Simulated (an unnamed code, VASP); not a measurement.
LiBe3H6: VASP beside the unnamed code

```
Li Be H
1.0
     4.10232    0.00000    0.00000
     0.00000    4.10232    0.00000
     0.00000    0.00000    6.56443
Li Be H
2 6 12
Direct
  0.00000 0.50000 0.50000
  0.50000 0.00000 0.00000
  0.00000 0.00000 0.25000
  0.00000 0.00000 0.75000
  0.65668 0.23682 0.50000
  0.34332 0.76318 0.50000
  0.76318 0.65668 0.00000
  0.23682 0.34332 0.00000
  0.82834 0.11841 0.37500
  0.17166 0.88159 0.37500
  0.88159 0.82834 0.12500
  0.11841 0.17166 0.12500
  0.82834 0.11841 0.62500
  0.17166 0.88159 0.62500
  0.88159 0.82834 0.87500
  0.11841 0.17166 0.87500
  0.50000 0.00000 0.50000
  0.50000 0.50000 0.50000
  0.50000 0.50000 0.00000
  0.00000 0.50000 0.00000
```

Alike in both runs: task single point; functional PBE; k mesh 4 × 4 × 4; occupations gaussian, width 0.1 eV; no spin polarisation.

|  | VASP | unnamed code |
| --- | --- | --- |
| version | VASP 6.6.1 | unnamed code |
| potentials or method | VASP PAW PBE potentials, release 64 (Li_sv, Be, H) | scalar-relativistic, plane waves, PAW |
| plane-wave cutoff (eV) | 520 | 420 |
| valence electrons in the cell | 30 | 30 |

|  | VASP | unnamed code | unnamed code less VASP |
| --- | --- | --- | --- |
| gap on the k mesh at the Fermi level (eV) | none | none | - |
| rms of the force components (eV/Å) | 0.997 | 0.986 | -0.0103 |

Atom by atom the forces differ by 0.014 eV/Å (rms over components). A gap of «none» marks a metal or a gap that the smearing closes.

The k mesh is coarse, so the values compare programs but aren't converged. Noted on VASP's run: the cutoff is under 1.25 times that of the potentials, so the pressure is a little rough.

Cost of the runs:

- unnamed code: 5.1 s of wall time on 1 thread of an Arm Neoverse V1, started by `dft run input.yaml --threads 1 --pin off --max-ram 2560MiB --backend cpu --events-out ev --progress --plain --runs-dir out`.

Each time is that of a single run on a shared host, so it is rough. A run may also have computed things that aren't shown. The unnamed code was a development build.
